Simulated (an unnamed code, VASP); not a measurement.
**Li2S: VASP beside the unnamed code**

```
S Li
1.0
     0.00000    2.86334    2.86334
     2.86334    0.00000    2.86334
     2.86334    2.86334    0.00000
S Li
1 2
Cartesian
  0.0000 0.0000 0.0000
  4.2950 4.2950 4.2950
  1.4317 1.4317 1.4317
```

Alike in both runs: task single point; functional LDA; k mesh 7 × 7 × 7; occupations fermi-dirac, width 0.05 eV; no spin polarisation.

```csv
,VASP,unnamed code
version,VASP 6.6.1,unnamed code
potentials or method,"VASP PAW LDA potentials, release 64 (S, Li_sv)",unnamed-code PAW
plane-wave cutoff (eV),750,420
valence electrons in the cell,12,12
```

```tsv
	VASP	unnamed code	unnamed code less VASP
gap on the k mesh at the Fermi level (eV)	3.32	3.32	-0.002
least direct gap on the mesh (eV)	3.99	3.98	-0.011
pressure (GPa)	-3.4	-3.3	+0.08
```

LDA's correlation is that of Perdew and Zunger in VASP and of Perdew and Wang (1992) in the unnamed code.

Noted on the unnamed code's run: odd divisions of the mesh miss points on the zone boundary, where band edges often lie, so the gap on the mesh can be too wide.

Time and hardware:

- unnamed code: 0.84 s of wall time on 1 thread of an Intel Xeon at 2.3 GHz, started by `dft run input.yaml --threads 1 --pin off --max-ram 3584MiB --backend cpu --events-out ev --progress --plain --runs-dir out`.

Each time is that of a single run on a host shared with other jobs, which can slow it. A time includes anything else that the run computed. The unnamed code was a development build. These times show the scale of the cost.
